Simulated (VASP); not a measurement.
# YZr2 (P4_2/nmc) in VASP: single point with PBE

Aim: the single point of YZr2 with PBE.

All numbers are computed with VASP 6.6.1; they aren't measurements. Logs are shortened: lines on timing, memory, paths and dates and some standing lists are left out, and cuts for length are marked.

## 1. The cell of the first run

It takes space group P4_2/nmc (No. 137, tetragonal). The conventional cell has a = 3.782 Å, b = 3.782 Å, c = 12.084 Å, α = 90.00°, β = 90.00°, γ = 90.00°. Y (site symmetry -4m2) has 8 Zr at 3.20 to 3.94 Å and 4 Y at 3.78 Å within 4.2 Å. Zr (site symmetry 2mm) has 8 Zr at 2.82 to 3.78 Å and 4 Y at 3.20 to 3.94 Å within 4.0 Å.

## 2. Single point, PBE

File INCAR:

```
ALGO = Fast
EDIFF = 1E-6
ENCUT = 520
GGA = PE
ISIF = 2
ISMEAR = 0
LASPH = T
LCHARG = F
LREAL = F
LWAVE = F
NBANDS = 44
NELM = 100
PREC = Accurate
SIGMA = 0.1
```

File KPOINTS:

```
k-points
0
Gamma
  10 10 4
```

File POSCAR:

```
YZr2
1.0
    3.7821096130      0.0000000000      0.0000000000
    0.0000000000      3.7821096130      0.0000000000
    0.0000000000      0.0000000000     12.0842744805
Y Zr
2 4
Direct
    0.0000000000      0.0000000000      0.0000000000
    0.5000000000      0.5000000000      0.5000000000
    0.0000000000      0.5000000000      0.2135789218
    0.0000000000      0.5000000000      0.7135789218
    0.5000000000      0.0000000000      0.2864210782
    0.5000000000      0.0000000000      0.7864210782
```

Potentials or basis: VASP PAW PBE potentials, release 64 (Y_sv, Zr_sv).

Launch:

```console
$ cat potpaw_PBE.64/Y_sv/POTCAR potpaw_PBE.64/Zr_sv/POTCAR > POTCAR
$ mpirun -np 1 vasp_std > vasp.out
```

OUTCAR:

```text
EDIFF = 1E-6
   ENCUT = 520
   GGA = PE
   ISIF = 2
   ISMEAR = 0
   LASPH = T
   LREAL = F
   NELM = 100
   PREC = Accurate

 ion  position               nearest neighbor table
   1  0.000  0.000  0.000-   3 3.20   6 3.20   3 3.20   6 3.20   5 3.94   4 3.94   5 3.94   4 3.94

   2  0.500  0.500  0.500-   4 3.20   5 3.20   5 3.20   4 3.20   3 3.94   6 3.94   3 3.94   6 3.94

   3  0.000  0.500  0.214-   5 2.82   5 2.82   5 2.82   5 2.82   1 3.20   1 3.20   2 3.94   2 3.94

   4  0.000  0.500  0.714-   6 2.82   6 2.82   6 2.82   6 2.82   2 3.20   2 3.20   1 3.94   1 3.94

   5  0.500  0.000  0.286-   3 2.82   3 2.82   3 2.82   3 2.82   2 3.20   2 3.20   1 3.94   1 3.94

   6  0.500  0.000  0.786-   4 2.82   4 2.82   4 2.82   4 2.82   1 3.20   1 3.20   2 3.94   2 3.94

  LATTYP: Found a simple tetragonal cell.
 ALAT       =     3.7821096130
 C/A-ratio  =     3.1951148214

  Lattice vectors:

 A1 = (   3.7821096130,   0.0000000000,   0.0000000000)
 A2 = (   0.0000000000,   3.7821096130,   0.0000000000)
 A3 = (   0.0000000000,   0.0000000000,  12.0842744805)

Analysis of symmetry for initial positions (statically):
=====================================================================
 Subroutine PRICEL returns:
 Original cell was already a primitive cell.

 Routine SETGRP: Setting up the symmetry group for a
 simple tetragonal supercell.

 Subroutine GETGRP returns: Found 16 space group operations
 (whereof  8 operations were pure point group operations)
 out of a pool of 16 trial point group operations.

The static configuration has the point symmetry D_2d.
 The point group associated with its full space group is D_4h.

Analysis of symmetry for dynamics (positions and initial velocities):
=====================================================================
 Subroutine PRICEL returns:
 Original cell was already a primitive cell.

 Routine SETGRP: Setting up the symmetry group for a
 simple tetragonal supercell.

 Subroutine GETGRP returns: Found 16 space group operations
 (whereof  8 operations were pure point group operations)
 out of a pool of 16 trial point group operations.

The dynamic configuration has the point symmetry D_2d.
 The point group associated with its full space group is D_4h.

 Subroutine INISYM returns: Found 16 space group operations
 (whereof  8 operations are pure point group operations),
 and found     1 'primitive' translations

----------------------------------------------------------------------------------------
[... 105 lines left out ...]
   IBRION =     -1    ionic relax: 0-MD 1-quasi-New 2-CG
   NFREE  =      0    steps in history (QN), initial steepest desc. (CG)
   ISIF   =      2    stress and relaxation
   ISYM   =      2    0-nonsym 1-usesym 2-fastsym
   POTIM  = 0.5000    time-step for ionic-motion
   TEBEG  =    0.0;   TEEND  =   0.0 temperature during run
   PSTRESS=    0.0 pullay stress
   NELECT =      70.0000    total number of electrons
   NUPDOWN=      -1.0000    fix difference up-down
   EMIN   =  10.00;   EMAX   =-10.00  energy-range for DOS
   EFERMI =   0.00;   METHOD = LEGACY
   ISMEAR =     0;   SIGMA  =   0.10  broadening in eV -4-tet -1-fermi 0-gaus
   EFERMI_NEDOS =   21; number of points for ismear=-14 and -15
   IALGO  =     68    algorithm
   IMIX   =      4    mixing-type and parameters
     AMIX     =   0.40;   BMIX     =  1.00
     AMIX_MAG =   1.60;   BMIX_MAG =  1.00
  volume/ion in A,a.u.               =      28.81       194.42
  Fermi-wavevector in a.u.,A,eV,Ry     =   1.211187  2.288812 19.959396  1.466974
  Thomas-Fermi vector in A             =   2.346711
   LORBIT       =      0    0 simple, 1 ext, 2 COOP (PROOUT), +10 PAW based schemes
   GGA     = PE    functional components
   LHFCALC =     F    Hartree Fock is set to
   AEXX    =    0.0000 exact exchange contribution
   IVDW    =     0    specifies the selected vdW correction
   LEPSILON=     F    determine dielectric tensor
   LRPA    =     F    only Hartree local field effects (RPA)
 non-spin polarized calculation
 RMM-DIIS sequential band-by-band and
 Gauss-broadening in eV      SIGMA  =   0.10
  energy-cutoff  :      520.00
  volume of cell :      172.86
 maximum number of plane-waves:      4682
   NGX = 15   NGY = 15   NGZ = 45

 number of electron      69.9999998 magnetization

 Free energy of the ion-electron system (eV)
  ---------------------------------------------------
  ext. energy  EPLUGINS =         0.00000000
  ---------------------------------------------------
  free energy    TOTEN  =       -42.89059845 eV

  energy without entropy =      -42.83442709  energy(sigma->0) =      -42.86251277

 E-fermi :   5.4677     XC(G=0):  -9.9149

 val. band max:        5.4609615663   @ k =   0.5000   0.0000   0.0000
 cond. band min:       5.4684474159   @ k =   0.4000   0.1000   0.2500
 fundamental gap:      0.0074858495
 Fermi energy:         5.4677147672

 k-point     1 :       0.0000    0.0000    0.0000
  band No.  band energies     occupation
      1     -43.0248      2.00000
      2     -43.0246      2.00000
      3     -42.6309      2.00000
      4     -42.6307      2.00000
      5     -37.4359      2.00000
      6     -37.4357      2.00000
[... 1117 lines left out ...]
     43       7.4487      0.00000
     44       7.4846      0.00000

 [... further k-points ...]

------------------------ aborting loop because EDIFF is reached ----------------------------------------

  FORCE on cell =-STRESS in cart. coord.  units (eV):
  Direction    XX          YY          ZZ          XY          YZ          ZX
  --------------------------------------------------------------------------------------
  -------------------------------------------------------------------------------------
  Total        0.0299466      0.0299466     -0.0361386      0.0000000     -0.0000000      0.0000000
  in kB        0.2775678      0.2775678     -0.3349605      0.0000000     -0.0000000      0.0000000
  external PRESSURE =       0.0733917 kB  Pullay stress =       0.0000000 kB

 VOLUME and BASIS-vectors are now :
 -----------------------------------------------------------------------------
  energy-cutoff  :      520.00
  volume of cell :      172.86
      direct lattice vectors                 reciprocal lattice vectors
     3.782109613  0.000000000  0.000000000     0.264402702  0.000000000  0.000000000
     0.000000000  3.782109613  0.000000000     0.000000000  0.264402702  0.000000000
     0.000000000  0.000000000 12.084274480     0.000000000  0.000000000  0.082752175

 POSITION                                       TOTAL-FORCE (eV/Angst)
 -----------------------------------------------------------------------------------
      0.00000      0.00000      0.00000         0.000000      0.000000      0.000000
      1.89105      1.89105      6.04214         0.000000      0.000000      0.000000
      0.00000      1.89105      2.58095         0.000000      0.000000     -0.010231
      0.00000      1.89105      8.62308        -0.000000      0.000000     -0.010231
      1.89105      0.00000      3.46119        -0.000000      0.000000      0.010231
      1.89105      0.00000      9.50333         0.000000     -0.000000      0.010231
 -----------------------------------------------------------------------------------
    total drift:                                0.000000      0.000000      0.000000

  FREE ENERGIE OF THE ION-ELECTRON SYSTEM (eV)
  ---------------------------------------------------
  free  energy   TOTEN  =       -42.8905984451 eV

  energy  without entropy=      -42.8344270902  energy(sigma->0) =      -42.86251277
```

OSZICAR:

```text
N       E                     dE             d eps       ncg     rms          rms(c)
DAV:   1     0.662094682025E+03    0.66209E+03   -0.36372E+04  5544   0.155E+03
DAV:   2     0.147036119707E+02   -0.64739E+03   -0.63461E+03  6120   0.444E+02
DAV:   3    -0.400831332532E+02   -0.54787E+02   -0.53281E+02  8912   0.883E+01
[... 38 lines left out ...]
RMM:  42    -0.428905941872E+02   -0.14256E-05   -0.17395E-05  5380   0.847E-03    0.946E-03
RMM:  43    -0.428905954775E+02   -0.12902E-05   -0.14891E-05  4243   0.738E-03    0.962E-03
RMM:  44    -0.428905966131E+02   -0.11356E-05   -0.12902E-05  3941   0.692E-03    0.993E-03
RMM:  45    -0.428905975907E+02   -0.97758E-06   -0.11339E-05  4522   0.677E-03    0.917E-03
RMM:  46    -0.428905984451E+02   -0.85440E-06   -0.97574E-06  3840   0.610E-03
   1 F= -.42890598E+02 E0= -.42862513E+02  d E =-.561714E-01
```

It took 31 min on 1 thread of Intel Xeon Platinum 8259CL at 2.50GHz (Skylake/Cascade Lake), shared host; peak memory 0.54 GiB.

Results:

```
Free energy            : -42.8906 eV
Pressure               : 0.0 GPa
Largest force          : 0.010 eV/Å
Band gap on the k mesh : zero (bands 35 and 36 overlap by 0.98 eV)
```

Forces on the atoms (eV/Å):
```
Y    0.000  0.000  0.000
Y    0.000  0.000  0.000
Zr   0.000  0.000 -0.010
Zr   0.000  0.000 -0.010
Zr   0.000  0.000  0.010
Zr   0.000  0.000  0.010
```

Levels at points of the mesh, in eV from the Fermi level:
```csv
k point,band 33,band 34,band 35,band 36,band 37,band 38
"(0.00, 0.00, 0.00)",-0.45,-0.15,-0.08,0.37,0.40,0.40
"(0.50, 0.00, 0.00)",-0.15,-0.15,-0.15,-0.15,-0.01,-0.01
"(0.50, 0.50, 0.00)",-0.25,-0.25,0.55,0.55,0.79,0.79
"(0.00, 0.00, 0.50)",-0.46,-0.46,0.11,0.11,0.57,0.57
"(0.50, 0.00, 0.50)",-0.23,-0.23,-0.20,-0.20,0.07,0.07
"(0.50, 0.50, 0.50)",0.71,0.71,0.71,0.71,0.80,0.80
```
